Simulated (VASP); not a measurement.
# CsBr (Pm-3m) in VASP: notebook

The runs below take CsBr through single point, relaxation of cell and atoms, with PBEsol.

All numbers are computed with VASP 6.6.1; they aren't measurements. Logs are shortened: lines on timing, memory, paths and dates and some standing lists are left out, and cuts for length are marked.

### Step 1. The cell of the first run

Symmetry: Pm-3m, No. 221, cubic system. Conventional cell: a = 4.241 Å, b = 4.241 Å, c = 4.241 Å, α = 90.00°, β = 90.00°, γ = 90.00°. Cs (site symmetry m-3m) has 8 Br at 3.67 Å and 6 Cs at 4.24 Å within 4.8 Å. Within 4.8 Å of Br (site symmetry m-3m) lie 8 Cs at 3.67 Å and 6 Br at 4.24 Å.

### Step 2. Single point, PBEsol

INCAR reads:

```
PREC = Accurate
ENCUT = 500
EDIFF = 1E-6
ISMEAR = 0
SIGMA = 0.01
LREAL = False
LASPH = True
NELM = 120
ALGO = Normal
ISIF = 2
LWAVE = False
LCHARG = False
GGA = PS
NBANDS = 15
GGA_COMPAT = False
```

KPOINTS reads:

```
Automatic mesh
0
Gamma
  4 4 4
```

POSCAR reads:

```
CsBr
1.0
    4.2412546596      0.0000000000      0.0000000000
    0.0000000000      4.2412546596      0.0000000000
    0.0000000000      0.0000000000      4.2412546596
Cs Br
1 1
Direct
    0.0000000000      0.0000000000      0.0000000000
    0.5000000000      0.5000000000      0.5000000000
```

Potentials or basis: VASP PAW PBE potentials, release 64 (Cs_sv, Br).

Started as:

```bash
cat potpaw_PBE.64/Cs_sv/POTCAR potpaw_PBE.64/Br/POTCAR > POTCAR
mpirun -np 1 vasp_std > vasp.out
```

OUTCAR:

```text
PREC = Accurate
   ENCUT = 500
   EDIFF = 1E-6
   ISMEAR = 0
   LREAL = False
   LASPH = True
   NELM = 120
   ISIF = 2
   GGA = PS

 ion  position               nearest neighbor table
   1  0.000  0.000  0.000-
   2  0.500  0.500  0.500-

  LATTYP: Found a simple cubic cell.
 ALAT       =     4.2412546596

  Lattice vectors:

 A1 = (   4.2412546596,   0.0000000000,   0.0000000000)
 A2 = (   0.0000000000,   4.2412546596,   0.0000000000)
 A3 = (   0.0000000000,   0.0000000000,   4.2412546596)

Analysis of symmetry for initial positions (statically):
=====================================================================
 Subroutine PRICEL returns:
 Original cell was already a primitive cell.

 Routine SETGRP: Setting up the symmetry group for a
 simple cubic supercell.

 Subroutine GETGRP returns: Found 48 space group operations
 (whereof 48 operations were pure point group operations)
 out of a pool of 48 trial point group operations.

The static configuration has the point symmetry O_h .

Analysis of symmetry for dynamics (positions and initial velocities):
=====================================================================
 Subroutine PRICEL returns:
 Original cell was already a primitive cell.

 Routine SETGRP: Setting up the symmetry group for a
 simple cubic supercell.

 Subroutine GETGRP returns: Found 48 space group operations
 (whereof 48 operations were pure point group operations)
 out of a pool of 48 trial point group operations.

The dynamic configuration has the point symmetry O_h .

 Subroutine INISYM returns: Found 48 space group operations
 (whereof 48 operations are pure point group operations),
 and found     1 'primitive' translations

----------------------------------------------------------------------------------------

                                     Primitive cell

  volume of cell :      76.2927

  direct lattice vectors                    reciprocal lattice vectors
     4.241254660  0.000000000  0.000000000     0.235779287  0.000000000  0.000000000
     0.000000000  4.241254660  0.000000000     0.000000000  0.235779287  0.000000000
     0.000000000  0.000000000  4.241254660     0.000000000  0.000000000  0.235779287

  length of vectors
     4.241254660  4.241254660  4.241254660     0.235779287  0.235779287  0.235779287

  position of ions in fractional coordinates (direct lattice)
     0.000000000  0.000000000  0.000000000
     0.500000000  0.500000000  0.500000000

  ion indices of the primitive-cell ions
   primitive index   ion index
                 1           1
                 2           2

----------------------------------------------------------------------------------------

 KPOINTS: Automatic mesh

Automatic generation of k-mesh.
 Grid dimensions read from file:
 generate k-points for:    4    4    4

 Generating k-lattice:

  Cartesian coordinates                     Fractional coordinates (reciprocal lattice)
     0.058944822  0.000000000  0.000000000     0.250000000  0.000000000  0.000000000
     0.000000000  0.058944822  0.000000000     0.000000000  0.250000000  0.000000000
     0.000000000  0.000000000  0.058944822     0.000000000  0.000000000  0.250000000

  Length of vectors
     0.058944822  0.058944822  0.058944822

  Shift w.r.t. Gamma in fractional coordinates (k-lattice)
     0.000000000  0.000000000  0.000000000

 Subroutine IBZKPT returns following result:
 ===========================================

 Found     10 irreducible k-points:

 Following reciprocal coordinates:
            Coordinates               Weight
  0.000000  0.000000  0.000000      1.000000
  0.250000  0.000000  0.000000      6.000000
  0.500000  0.000000  0.000000      3.000000
  0.250000  0.250000  0.000000     12.000000
  0.500000  0.250000  0.000000     12.000000
  0.500000  0.500000  0.000000      3.000000
  0.250000  0.250000  0.250000      8.000000
  0.500000  0.250000  0.250000     12.000000
  0.500000  0.500000  0.250000      6.000000
  0.500000  0.500000  0.500000      1.000000
   k-points           NKPTS =     10   k-points in BZ     NKDIM =     10   number of bands    NBANDS=     15
   number of dos      NEDOS =    301   number of ions     NIONS =      2
   total plane-waves  NPLWV =  32768
   dimension x,y,z NGX =    32 NGY =   32 NGZ =   32
   dimension x,y,z NGXF=    64 NGYF=   64 NGZF=   64
   ions per type =               1   1
   NGX,Y,Z   is equivalent  to a cutoff of  12.54, 12.54, 12.54 a.u.
   NGXF,Y,Z  is equivalent  to a cutoff of  25.09, 25.09, 25.09 a.u.
 SYSTEM =  unknown system
   PREC   = accura    normal or accurate (medium, high low for compatibility)
   ISTART =      0    job   : 0-new  1-cont  2-samecut
   ICHARG =      2    charge: 1-file 2-atom 10-const
   ISPIN  =      1    spin polarized calculation?
   LNONCOLLINEAR =      F non collinear calculations
   LSORBIT =      F    spin-orbit coupling
   LASPH  =      T    aspherical Exc in radial PAW
   ENCUT  =  500.0 eV  36.75 Ry    6.06 a.u.   7.73  7.73  7.73*2*pi/ulx,y,z
   NELM   =    120;   NELMIN=  2; NELMDL= -5     # of ELM steps
   EDIFF  = 0.1E-05   stopping-criterion for ELM
   LREAL  =      F    real-space projection
   EDIFFG = 0.1E-04   stopping-criterion for IOM
   NSW    =      0    number of steps for IOM
   IBRION =     -1    ionic relax: 0-MD 1-quasi-New 2-CG
   NFREE  =      0    steps in history (QN), initial steepest desc. (CG)
   ISIF   =      2    stress and relaxation
   ISYM   =      2    0-nonsym 1-usesym 2-fastsym
   POTIM  = 0.5000    time-step for ionic-motion
   TEBEG  =    0.0;   TEEND  =   0.0 temperature during run
   PSTRESS=    0.0 pullay stress
   NELECT =      16.0000    total number of electrons
   NUPDOWN=      -1.0000    fix difference up-down
   EMIN   =  10.00;   EMAX   =-10.00  energy-range for DOS
   EFERMI =   0.00;   METHOD = LEGACY
   ISMEAR =     0;   SIGMA  =   0.01  broadening in eV -4-tet -1-fermi 0-gaus
   EFERMI_NEDOS =   21; number of points for ismear=-14 and -15
   IALGO  =     38    algorithm
   IMIX   =      4    mixing-type and parameters
     AMIX     =   0.40;   BMIX     =  1.00
     AMIX_MAG =   1.60;   BMIX_MAG =  1.00
  volume/ion in A,a.u.               =      38.15       257.42
  Fermi-wavevector in a.u.,A,eV,Ry     =   0.972644  1.838030 12.871600  0.946036
  Thomas-Fermi vector in A             =   2.102959
   LORBIT       =      0    0 simple, 1 ext, 2 COOP (PROOUT), +10 PAW based schemes
   GGA     = PS    functional components
   LHFCALC =     F    Hartree Fock is set to
   AEXX    =    0.0000 exact exchange contribution
   IVDW    =     0    specifies the selected vdW correction
   LEPSILON=     F    determine dielectric tensor
   LRPA    =     F    only Hartree local field effects (RPA)
 non-spin polarized calculation
 Gauss-broadening in eV      SIGMA  =   0.01
  energy-cutoff  :      500.00
  volume of cell :       76.29
 maximum number of plane-waves:      1956
 NGX is ok and might be reduce to    32
   NGX = 15   NGY = 15   NGZ = 15

 number of electron      15.9999996 magnetization

 Free energy of the ion-electron system (eV)
  ---------------------------------------------------
  ext. energy  EPLUGINS =         0.00000000
  ---------------------------------------------------
  free energy    TOTEN  =        -6.34570139 eV

  energy without entropy =       -6.34570139  energy(sigma->0) =       -6.34570139

 E-fermi :  -0.1534     XC(G=0):  -8.4214

 val. band max:       -0.2419174302   @ k =   0.0000   0.0000   0.0000
 cond. band min:       4.1963283292   @ k =   0.0000   0.0000   0.0000
 fundamental gap:      4.4382457594
 Fermi energy:        -0.1533530675

 k-point     1 :       0.0000    0.0000    0.0000
  band No.  band energies     occupation
      1     -19.9636      2.00000
      2     -12.6738      2.00000
      3      -6.5251      2.00000
      4      -6.5251      2.00000
      5      -6.5251      2.00000
      6      -0.2419      2.00000
      7      -0.2419      2.00000
      8      -0.2419      2.00000
      9       4.1963      0.00000
     10       4.5085      0.00000
     11       4.5085      0.00000
     12       8.9508      0.00000
     13       8.9508      0.00000
     14       8.9508      0.00000
     15      11.9034      0.00000

 k-point     2 :       0.2500    0.0000    0.0000
  band No.  band energies     occupation
      1     -19.9322      2.00000
      2     -12.6860      2.00000
      3      -6.7483      2.00000
      4      -6.4639      2.00000
      5      -6.4639      2.00000
      6      -1.0703      2.00000
      7      -0.3634      2.00000
      8      -0.3634      2.00000
      9       4.9153      0.00000
     10       5.5691      0.00000
     11       5.8490      0.00000
     12       8.7007      0.00000
     13       8.7007      0.00000
     14       9.2743      0.00000
     15       9.5200      0.00000

 k-point     3 :       0.5000    0.0000    0.0000
  band No.  band energies     occupation
      1     -19.9003      2.00000
      2     -12.7012      2.00000
      3      -6.9396      2.00000
      4      -6.4001      2.00000
      5      -6.4001      2.00000
      6      -1.6879      2.00000
      7      -0.4907      2.00000
      8      -0.4907      2.00000
      9       5.5850      0.00000
     10       7.1094      0.00000
     11       7.5318      0.00000
     12       7.9215      0.00000
     13       8.7222      0.00000
     14       8.7222      0.00000
     15       9.7316      0.00000

 k-point     4 :       0.2500    0.2500    0.0000
  band No.  band energies     occupation
      1     -19.9033      2.00000
      2     -12.6596      2.00000
      3      -6.8752      2.00000
      4      -6.6890      2.00000
      5      -6.4141      2.00000
      6      -1.1047      2.00000
      7      -0.6035      2.00000
      8      -0.3679      2.00000
      9       5.4383      0.00000
     10       5.8268      0.00000
     11       6.6941      0.00000
     12       7.7192      0.00000
     13       8.4455      0.00000
     14       8.9734      0.00000
     15      10.0795      0.00000

 k-point     5 :       0.5000    0.2500    0.0000
  band No.  band energies     occupation
      1     -19.8739      2.00000
      2     -12.6344      2.00000
      3      -7.0615      2.00000
      4      -6.8264      2.00000
      5      -6.3629      2.00000
      6      -1.2482      2.00000
      7      -0.6953      2.00000
      8      -0.3785      2.00000
      9       5.5226      0.00000
     10       5.9888      0.00000
     11       7.6795      0.00000
     12       7.7149      0.00000
     13       7.7841      0.00000
     14       9.2876      0.00000
     15      10.5004      0.00000

 k-point     6 :       0.5000    0.5000    0.0000
  band No.  band energies     occupation
      1     -19.8471      2.00000
      2     -12.5646      2.00000
      3      -7.1910      2.00000
      4      -7.1910      2.00000
      5      -6.3249      2.00000
      6      -0.8413      2.00000
      7      -0.8413      2.00000
      8      -0.2573      2.00000
      9       4.9018      0.00000
     10       5.1438      0.00000
     11       6.9354      0.00000
     12       6.9354      0.00000
     13      10.9931      0.00000
     14      10.9931      0.00000
     15      11.1435      0.00000

 k-point     7 :       0.2500    0.2500    0.2500
  band No.  band energies     occupation
      1     -19.8760      2.00000
      2     -12.6193      2.00000
      3      -6.7902      2.00000
      4      -6.7902      2.00000
      5      -6.7116      2.00000
      6      -0.8337      2.00000
      7      -0.8337      2.00000
      8      -0.8303      2.00000
      9       6.6779      0.00000
     10       6.7589      0.00000
     11       6.7589      0.00000
     12       7.3067      0.00000
     13       7.6936      0.00000
     14       7.6936      0.00000
     15      12.0788      0.00000

 k-point     8 :       0.5000    0.2500    0.2500
  band No.  band energies     occupation
      1     -19.8483      2.00000
      2     -12.5787      2.00000
      3      -7.0697      2.00000
      4      -6.7940      2.00000
      5      -6.7000      2.00000
      6      -1.1901      2.00000
      7      -1.0676      2.00000
      8      -0.5906      2.00000
      9       6.2594      0.00000
     10       6.4928      0.00000
     11       6.8545      0.00000
     12       7.8309      0.00000
     13       8.4947      0.00000
     14       9.3835      0.00000
     15      11.5532      0.00000

 k-point     9 :       0.5000    0.5000    0.2500
  band No.  band energies     occupation
      1     -19.8223      2.00000
      2     -12.5210      2.00000
      3      -7.0858      2.00000
      4      -7.0858      2.00000
      5      -6.6649      2.00000
      6      -1.1974      2.00000
      7      -1.1974      2.00000
      8      -0.9867      2.00000
      9       6.4192      0.00000
     10       6.6141      0.00000
     11       7.3269      0.00000
     12       7.3269      0.00000
     13      10.1747      0.00000
     14      10.1747      0.00000
     15      11.2507      0.00000

 k-point    10 :       0.5000    0.5000    0.5000
  band No.  band energies     occupation
      1     -19.7972      2.00000
      2     -12.4764      2.00000
      3      -6.9722      2.00000
      4      -6.9722      2.00000
      5      -6.9722      2.00000
      6      -1.5429      2.00000
      7      -1.5429      2.00000
      8      -1.5429      2.00000
      9       8.1650      0.00000
     10       8.1650      0.00000
     11       8.1650      0.00000
     12       8.9446      0.00000
     13       8.9446      0.00000
     14       8.9446      0.00000
     15      11.3657      0.00000

------------------------ aborting loop because EDIFF is reached ----------------------------------------

  FORCE on cell =-STRESS in cart. coord.  units (eV):
  Direction    XX          YY          ZZ          XY          YZ          ZX
  --------------------------------------------------------------------------------------
  -------------------------------------------------------------------------------------
  Total        0.0376002      0.0376002      0.0376002      0.0000000      0.0000000      0.0000000
  in kB        0.7896187      0.7896187      0.7896187      0.0000000      0.0000000      0.0000000
  external PRESSURE =       0.7896187 kB  Pullay stress =       0.0000000 kB

 VOLUME and BASIS-vectors are now :
 -----------------------------------------------------------------------------
  energy-cutoff  :      500.00
  volume of cell :       76.29
      direct lattice vectors                 reciprocal lattice vectors
     4.241254660  0.000000000  0.000000000     0.235779287  0.000000000  0.000000000
     0.000000000  4.241254660  0.000000000     0.000000000  0.235779287  0.000000000
     0.000000000  0.000000000  4.241254660     0.000000000  0.000000000  0.235779287

 POSITION                                       TOTAL-FORCE (eV/Angst)
 -----------------------------------------------------------------------------------
      0.00000      0.00000      0.00000         0.000000      0.000000      0.000000
      2.12063      2.12063      2.12063         0.000000      0.000000      0.000000
 -----------------------------------------------------------------------------------
    total drift:                                0.000000      0.000000     -0.000000

  FREE ENERGIE OF THE ION-ELECTRON SYSTEM (eV)
  ---------------------------------------------------
  free  energy   TOTEN  =        -6.3457013877 eV

  energy  without entropy=       -6.3457013877  energy(sigma->0) =       -6.34570139
```

Run time: 18 s. Hardware: 1 thread of Intel Xeon Platinum 8259CL at 2.50GHz (Skylake/Cascade Lake), shared host; peak memory 0.17 GiB.

Results:

```
Free energy            : -6.3457 eV
Pressure               : 0.1 GPa
Band gap on the k mesh : 4.44 eV
```

Levels at points of the mesh, in eV from the valence-band top:
```tsv
k point	band 6	band 7	band 8	band 9	band 10	band 11
(0.00, 0.00, 0.00)	0.00	0.00	0.00	4.44	4.75	4.75
(0.50, 0.00, 0.00)	-1.45	-0.25	-0.25	5.83	7.35	7.77
(0.50, 0.50, 0.00)	-0.60	-0.60	-0.02	5.14	5.39	7.18
(0.50, 0.50, 0.50)	-1.30	-1.30	-1.30	8.41	8.41	8.41
```

Caveat: the PAW data sets were made with another functional, which shifts forces and pressure a little; spin-orbit coupling is left out, which moves the levels of the heavy elements.

(Part 1 of 2 ends here.)
